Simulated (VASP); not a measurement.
# TaC (Fm-3m) in VASP: settings compared

Aim: see how the results for TaC move with the level of theory and the settings. Levels: PBE, RPBE+D4. Tasks: single point, relaxation of cell and atoms.

Everything below comes from runs of VASP 6.6.1. Logs are shortened: lines on timing, memory, paths and dates and some standing lists are left out, and cuts for length are marked.

## 1. The cell of the first run

The structure is cubic, space group Fm-3m (No. 225). Conventional cell: a = 4.446 Å, b = 4.446 Å, c = 4.446 Å, α = 90.00°, β = 90.00°, γ = 90.00°. Ta (site symmetry m-3m) has 6 C at 2.22 Å within 2.9 Å. Within 2.9 Å of C (site symmetry m-3m) lie 6 Ta at 2.22 Å.

## 2. Single point, PBE

The input, INCAR:

```
SYSTEM = TaC
  PREC = Accurate
  ENCUT = 600
  EDIFF = 1E-6
  ISMEAR = 0
  SIGMA = 0.03
  LREAL = .False.
  LASPH = .True.
  NELM = 120
  ALGO = Normal
  ISIF = 2
  LWAVE = .False.
  LCHARG = .False.
  GGA = PE
  NBANDS = 14
  GGA_COMPAT = .False.
```

The input, KPOINTS:

```
Automatic mesh
0
Gamma
  10 10 10
  0 0 0
```

The input, POSCAR:

```
TaC
1.0
    0.0000000000      2.2230000000      2.2230000000
    2.2230000000      0.0000000000      2.2230000000
    2.2230000000      2.2230000000      0.0000000000
Ta C
1 1
Direct
    0.0000000000      0.0000000000      0.0000000000
    0.5000000000      0.5000000000      0.5000000000
```

Potentials or basis: VASP PAW PBE potentials, release 64 (Ta_pv, C).

The run is started by

```sh
cat potpaw_PBE.64/Ta_pv/POTCAR potpaw_PBE.64/C/POTCAR > POTCAR
mpirun -np 1 vasp_std > vasp.out
```

OUTCAR:

```text
SYSTEM = TaC
   PREC = Accurate
   ENCUT = 600
   EDIFF = 1E-6
   ISMEAR = 0
   LREAL = .False.
   LASPH = .True.
   NELM = 120
   ISIF = 2
   GGA = PE

 ion  position               nearest neighbor table
   1  0.000  0.000  0.000-   2 2.22   2 2.22   2 2.22   2 2.22   2 2.22   2 2.22
   2  0.500  0.500  0.500-   1 2.22   1 2.22   1 2.22   1 2.22   1 2.22   1 2.22

  LATTYP: Found a face centered cubic cell.
 ALAT       =     4.4460000000

  Lattice vectors:

 A1 = (   0.0000000000,   2.2230000000,   2.2230000000)
 A2 = (   2.2230000000,   0.0000000000,   2.2230000000)
 A3 = (   2.2230000000,   2.2230000000,   0.0000000000)

Analysis of symmetry for initial positions (statically):
=====================================================================
 Subroutine PRICEL returns:
 Original cell was already a primitive cell.

 Routine SETGRP: Setting up the symmetry group for a
 face centered cubic supercell.

 Subroutine GETGRP returns: Found 48 space group operations
 (whereof 48 operations were pure point group operations)
 out of a pool of 48 trial point group operations.

The static configuration has the point symmetry O_h .

Analysis of symmetry for dynamics (positions and initial velocities):
=====================================================================
 Subroutine PRICEL returns:
 Original cell was already a primitive cell.

 Routine SETGRP: Setting up the symmetry group for a
 face centered cubic supercell.

 Subroutine GETGRP returns: Found 48 space group operations
 (whereof 48 operations were pure point group operations)
 out of a pool of 48 trial point group operations.

The dynamic configuration has the point symmetry O_h .

 Subroutine INISYM returns: Found 48 space group operations
 (whereof 48 operations are pure point group operations),
 and found     1 'primitive' translations

----------------------------------------------------------------------------------------

                                     Primitive cell

  volume of cell :      21.9709

  direct lattice vectors                    reciprocal lattice vectors
     0.000000000  2.223000000  2.223000000    -0.224921278  0.224921278  0.224921278
     2.223000000  0.000000000  2.223000000     0.224921278 -0.224921278  0.224921278
     2.223000000  2.223000000  0.000000000     0.224921278  0.224921278 -0.224921278

  length of vectors
     3.143796749  3.143796749  3.143796749     0.389575080  0.389575080  0.389575080

  position of ions in fractional coordinates (direct lattice)
     0.000000000  0.000000000  0.000000000
     0.500000000  0.500000000  0.500000000

  ion indices of the primitive-cell ions
   primitive index   ion index
                 1           1
                 2           2

----------------------------------------------------------------------------------------

 KPOINTS: Automatic mesh

Automatic generation of k-mesh.
 Grid dimensions read from file:
 generate k-points for:   10   10   10

 Generating k-lattice:

  Cartesian coordinates                     Fractional coordinates (reciprocal lattice)
    -0.022492128  0.022492128  0.022492128     0.100000000  0.000000000  0.000000000
     0.022492128 -0.022492128  0.022492128     0.000000000  0.100000000  0.000000000
     0.022492128  0.022492128 -0.022492128     0.000000000  0.000000000  0.100000000

  Length of vectors
     0.038957508  0.038957508  0.038957508

  Shift w.r.t. Gamma in fractional coordinates (k-lattice)
     0.000000000  0.000000000  0.000000000

 Subroutine IBZKPT returns following result:
 ===========================================

 Found     47 irreducible k-points:

 Following reciprocal coordinates:
            Coordinates               Weight
  0.000000  0.000000  0.000000      1.000000
  0.100000  0.000000  0.000000      8.000000
  0.200000  0.000000  0.000000      8.000000
  0.300000  0.000000  0.000000      8.000000
  0.400000  0.000000  0.000000      8.000000
  0.500000  0.000000  0.000000      4.000000
[... 16 lines left out ...]
  0.300000  0.300000  0.000000      6.000000
  0.400000  0.300000  0.000000     24.000000
 [... further k-points ...]
   k-points           NKPTS =     47   k-points in BZ     NKDIM =     47   number of bands    NBANDS=     14
   number of dos      NEDOS =    301   number of ions     NIONS =      2
   total plane-waves  NPLWV =  21952
   dimension x,y,z NGX =    28 NGY =   28 NGZ =   28
   dimension x,y,z NGXF=    56 NGYF=   56 NGZF=   56
   ions per type =               1   1
   NGX,Y,Z   is equivalent  to a cutoff of  14.81, 14.81, 14.81 a.u.
   NGXF,Y,Z  is equivalent  to a cutoff of  29.61, 29.61, 29.61 a.u.
 SYSTEM =  TaC
   PREC   = accura    normal or accurate (medium, high low for compatibility)
   ISTART =      0    job   : 0-new  1-cont  2-samecut
   ICHARG =      2    charge: 1-file 2-atom 10-const
   ISPIN  =      1    spin polarized calculation?
   LNONCOLLINEAR =      F non collinear calculations
   LSORBIT =      F    spin-orbit coupling
   LASPH  =      T    aspherical Exc in radial PAW
   ENCUT  =  600.0 eV  44.10 Ry    6.64 a.u.   6.28  6.28  6.28*2*pi/ulx,y,z
   NELM   =    120;   NELMIN=  2; NELMDL= -5     # of ELM steps
   EDIFF  = 0.1E-05   stopping-criterion for ELM
   LREAL  =      F    real-space projection
   EDIFFG = 0.1E-04   stopping-criterion for IOM
   NSW    =      0    number of steps for IOM
   IBRION =     -1    ionic relax: 0-MD 1-quasi-New 2-CG
   NFREE  =      0    steps in history (QN), initial steepest desc. (CG)
   ISIF   =      2    stress and relaxation
   ISYM   =      2    0-nonsym 1-usesym 2-fastsym
   POTIM  = 0.5000    time-step for ionic-motion
   TEBEG  =    0.0;   TEEND  =   0.0 temperature during run
   PSTRESS=    0.0 pullay stress
   NELECT =      15.0000    total number of electrons
   NUPDOWN=      -1.0000    fix difference up-down
   EMIN   =  10.00;   EMAX   =-10.00  energy-range for DOS
   EFERMI =   0.00;   METHOD = LEGACY
   ISMEAR =     0;   SIGMA  =   0.03  broadening in eV -4-tet -1-fermi 0-gaus
   EFERMI_NEDOS =   21; number of points for ismear=-14 and -15
   IALGO  =     38    algorithm
   IMIX   =      4    mixing-type and parameters
     AMIX     =   0.40;   BMIX     =  1.00
     AMIX_MAG =   1.60;   BMIX_MAG =  1.00
  volume/ion in A,a.u.               =      10.99        74.13
  Fermi-wavevector in a.u.,A,eV,Ry     =   1.441526  2.724089 28.272865  2.077997
  Thomas-Fermi vector in A             =   2.560148
   LORBIT       =      0    0 simple, 1 ext, 2 COOP (PROOUT), +10 PAW based schemes
   GGA     = PE    functional components
   LHFCALC =     F    Hartree Fock is set to
   AEXX    =    0.0000 exact exchange contribution
   IVDW    =     0    specifies the selected vdW correction
   LEPSILON=     F    determine dielectric tensor
   LRPA    =     F    only Hartree local field effects (RPA)
 non-spin polarized calculation
 Gauss-broadening in eV      SIGMA  =   0.03
  energy-cutoff  :      600.00
  volume of cell :       21.97
 maximum number of plane-waves:       754
 NGX is ok and might be reduce to    28
   NGX = 13   NGY = 13   NGZ = 13

 number of electron      14.9999999 magnetization

 Free energy of the ion-electron system (eV)
  ---------------------------------------------------
  ext. energy  EPLUGINS =         0.00000000
  ---------------------------------------------------
  free energy    TOTEN  =       -22.20306004 eV

  energy without entropy =      -22.20280264  energy(sigma->0) =      -22.20293134

 E-fermi :   8.3790     XC(G=0): -13.2351

 val. band max:        8.3722320679   @ k =   0.2000   0.0000   0.0000
 cond. band min:       8.5745970388   @ k =  -0.4000   0.3000   0.0000
 fundamental gap:      0.2023649709
 Fermi energy:         8.3789914002

 k-point     1 :       0.0000    0.0000    0.0000
  band No.  band energies     occupation
      1     -26.5867      2.00000
      2     -26.5867      2.00000
      3     -26.5867      2.00000
      4      -6.4058      2.00000
      5       7.1161      2.00000
      6       7.1161      2.00000
      7       7.1161      2.00000
      8       7.9716      2.00000
      9       7.9716      2.00000
     10       7.9716      2.00000
     11       9.1229      0.00000
     12       9.1229      0.00000
     13      15.1068      0.00000
     14      18.5169      0.00000

 k-point     2 :       0.1000    0.0000    0.0000
  band No.  band energies     occupation
      1     -26.6608      2.00000
      2     -26.5942      2.00000
      3     -26.5942      2.00000
      4      -6.1228      2.00000
      5       5.9056      2.00000
      6       6.3505      2.00000
      7       6.3505      2.00000
      8       7.6646      2.00000
      9       7.6646      2.00000
     10       8.6093      0.00000
     11      10.7593      0.00000
     12      10.7593      0.00000
     13      15.6334      0.00000
     14      19.2218      0.00000

 k-point     3 :       0.2000    0.0000    0.0000
  band No.  band energies     occupation
      1     -26.8499      2.00000
      2     -26.6135      2.00000
      3     -26.6135      2.00000
      4      -5.3294      2.00000
      5       4.1069      2.00000
      6       4.9268      2.00000
      7       4.9268      2.00000
      8       8.3722      1.25000
      9       8.3722      1.25000
     10       9.1844      0.00000
     11      13.0898      0.00000
     12      13.0898      0.00000
     13      16.7195      0.00000
     14      20.8412      0.00000

 k-point     4 :       0.3000    0.0000    0.0000
  band No.  band energies     occupation
      1     -27.0750      2.00000
      2     -26.6372      2.00000
      3     -26.6372      2.00000
      4      -4.1703      2.00000
      5       2.3148      2.00000
      6       3.8361      2.00000
      7       3.8361      2.00000
      8       9.4867      0.00000
      9       9.4867      0.00000
     10       9.8998      0.00000
     11      15.4572      0.00000
     12      15.4572      0.00000
     13      17.0132      0.00000
     14      21.4453      0.00000

 k-point     5 :       0.4000    0.0000    0.0000
  band No.  band energies     occupation
      1     -27.2507      2.00000
      2     -26.6563      2.00000
      3     -26.6563      2.00000
      4      -2.8447      2.00000
      5       0.6863      2.00000
      6       3.1660      2.00000
      7       3.1660      2.00000
      8      10.6550      0.00000
      9      10.6550      0.00000
     10      11.0531      0.00000
     11      15.4200      0.00000
[... 276 lines left out ...]
 k-point    22 :      -0.2000    0.2000    0.0000
  band No.  band energies     occupation
      1     -27.0346      2.00000
      2     -26.7819      2.00000
      3     -26.6296      2.00000
      4      -3.9383      2.00000
      5       2.0980      2.00000
      6       3.6231      2.00000
      7       3.9770      2.00000
      8       8.7565      0.00000
      9      10.7953      0.00000
     10      11.0885      0.00000
     11      12.5322      0.00000
     12      17.3072      0.00000
     13      17.4171      0.00000
     14      21.4646      0.00000

 k-point    23 :       0.3000    0.3000    0.0000
  band No.  band energies     occupation
      1     -27.0285      2.00000
      2     -26.7542      2.00000
      3     -26.7542      2.00000
      4      -4.3262      2.00000
      5       2.2793      2.00000
      6       4.7465      2.00000
      7       6.1118      2.00000
      8       6.1118      2.00000
      9      10.3265      0.00000
     10      12.2640      0.00000
     11      12.2640      0.00000
     12      14.7997      0.00000
     13      20.0729      0.00000
     14      21.4318      0.00000

 k-point    24 :       0.4000    0.3000    0.0000
  band No.  band energies     occupation
      1     -27.1207      2.00000
      2     -26.8035      2.00000
      3     -26.7811      2.00000
      4      -4.0383      2.00000
      5       2.4123      2.00000
      6       4.0915      2.00000
      7       5.7381      2.00000
      8       6.6091      2.00000
      9      11.2300      0.00000
     10      12.5101      0.00000
     11      12.7330      0.00000
     12      15.7559      0.00000
     13      18.8785      0.00000
     14      20.5946      0.00000

 [... further k-points ...]

------------------------ aborting loop because EDIFF is reached ----------------------------------------

  FORCE on cell =-STRESS in cart. coord.  units (eV):
  Direction    XX          YY          ZZ          XY          YZ          ZX
  --------------------------------------------------------------------------------------
  -------------------------------------------------------------------------------------
  Total        0.9927378      0.9927378      0.9927378      0.0000000      0.0000000     -0.0000000
  in kB       72.3930307     72.3930307     72.3930307      0.0000000      0.0000000     -0.0000000
  external PRESSURE =      72.3930307 kB  Pullay stress =       0.0000000 kB

 VOLUME and BASIS-vectors are now :
 -----------------------------------------------------------------------------
  energy-cutoff  :      600.00
  volume of cell :       21.97
      direct lattice vectors                 reciprocal lattice vectors
     0.000000000  2.223000000  2.223000000    -0.224921278  0.224921278  0.224921278
     2.223000000  0.000000000  2.223000000     0.224921278 -0.224921278  0.224921278
     2.223000000  2.223000000  0.000000000     0.224921278  0.224921278 -0.224921278

 POSITION                                       TOTAL-FORCE (eV/Angst)
 -----------------------------------------------------------------------------------
      0.00000      0.00000      0.00000        -0.000000     -0.000000     -0.000000
      2.22300      2.22300      2.22300         0.000000      0.000000      0.000000
 -----------------------------------------------------------------------------------
    total drift:                                0.000000      0.000000      0.000000

  FREE ENERGIE OF THE ION-ELECTRON SYSTEM (eV)
  ---------------------------------------------------
  free  energy   TOTEN  =       -22.2030600429 eV

  energy  without entropy=      -22.2028026366  energy(sigma->0) =      -22.20293134
```

Run time: 32 s. Hardware: 1 thread of Intel Xeon 8259CL, shared host; peak memory 0.14 GiB.

What came out:

```yaml
Free_energy: -22.2031 eV
Pressure: 7.2 GPa
Band_gap_on_the_k_mesh: zero (an odd number of electrons rules out a gap without spin polarisation)
```

Caveat: the cell stands under pressure; spin-orbit coupling is left out, which moves the levels of the heavy elements; an odd number of electrons without spin polarisation forces a metal; a magnetic or distorted state may lie lower.

[end of part 1 of 2]

The gap in the log of VASP goes by the Fermi energy; the results here count the filled bands.